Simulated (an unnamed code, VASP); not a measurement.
# Pt2Br3: VASP beside the unnamed code

File INCAR:

```
PREC     = Accurate       # precision mode
ENCUT    = 600            # plane-wave cutoff, eV
EDIFF    = 1E-6           # SCF threshold, eV
ISMEAR   = 0              # smearing method
SIGMA    = 0.1            # smearing width, eV
LREAL    = False          # projectors in reciprocal space
LASPH    = True           # aspherical terms in the spheres
NELM     = 100            # most SCF steps
ALGO     = Normal         # electronic algorithm
ISIF     = 3              # what is computed and relaxed
LWAVE    = False          # write WAVECAR
LCHARG   = False          # write CHGCAR
GGA      = PE             # functional
IBRION   = 2              # ionic algorithm
NSW      = 90             # ionic steps
EDIFFG   = -0.04          # ionic threshold
```

The input KPOINTS:

```
Automatic mesh
0
Gamma
  6 6 4
```

The input POSCAR:

```
Pt2Br3
1.0
    5.1710608091      0.0000000000      0.0000000000
   -2.5855304046      4.4782700252      0.0000000000
    0.0000000000      0.0000000000      5.8233952620
Pt Br
2 3
Direct
    0.3333333333      0.6666666667      0.1596315904
    0.3333333333      0.6666666667      0.8403684096
    0.2500000000      0.1250000000      0.5000000000
    0.8750000000      0.1250000000      0.5000000000
    0.8750000000      0.7500000000      0.5000000000
```

Input for the unnamed code:

```yaml
crystal:
  lattice:
    - [5.1710608091, 0.0, 0.0]
    - [-2.5855304046, 4.4782700252, 0.0]
    - [0.0, 0.0, 5.823395262]
  atoms:
    - { symbol: Pt, position: [0.3333333333, 0.6666666667, 0.1596315904] }
    - { symbol: Pt, position: [0.3333333333, 0.6666666667, 0.8403684096] }
    - { symbol: Br, position: [0.25, 0.125, 0.5] }
    - { symbol: Br, position: [0.875, 0.125, 0.5] }
    - { symbol: Br, position: [0.875, 0.75, 0.5] }
basis:
  ecutwfc: 420
kpoints:
  mp_grid: { grid: [6, 6, 4] }
hamiltonian:
  xc: pbe
scf:
  occupations: { method: gaussian, width: 0.1 }
  lower_state_search: "off"
output:
  forces: true
  stress: true
  eigenvalues: true
relax:
  adjacent_minimum: "off"
  f_tol: 0.04
  max_steps: 70
  cell: { stress_tol: 0.4 }
```

Alike in both runs: task relaxation of cell and atoms; functional PBE; k mesh 6 × 6 × 4; occupations gaussian, width 0.1 eV; no spin polarisation.

```csv
,VASP,unnamed code
version,VASP 6.6.1,unnamed code
potentials or method,"VASP PAW PBE potentials, release 64 (Pt, Br)","scalar-relativistic, plane waves, PAW"
plane-wave cutoff (eV),600,420
valence electrons in the cell,41,57
```

VASP gave:

| Property | Result |
| --- | --- |
| gap on the k mesh at the Fermi level, each at its own relaxed structure (eV) | none |
| relaxed volume (Å³/atom) | 30.35 |
| relaxed length of the cell vector where the two differ most in proportion (Å) | 5.996 |

Q: Which values does the unnamed code return?

A: gap on the k mesh at the Fermi level, each at its own relaxed structure (eV): none; relaxed volume (Å³/atom): 30.48; relaxed length of the cell vector where the two differ most in proportion (Å): 6.008.

A gap of «none» marks a metal or a gap that the smearing closes. VASP's potentials hold 41 valence electrons a cell and the unnamed code's 57, so a difference there can come from the potentials and not from the codes.

Neither program's run includes spin-orbit coupling.

Run times:

- unnamed code: 108 s of wall time on 1 thread of an Arm Neoverse V1, started by `dft run input.yaml --threads 1 --pin off --max-ram 2560MiB --backend cpu --events-out ev --progress --plain --runs-dir out`.

Each time is that of a single run on a shared host, so it is rough. The unnamed code's time covers its whole relaxation, of 10 steps. The unnamed code was a development build. These times show the scale of the cost.
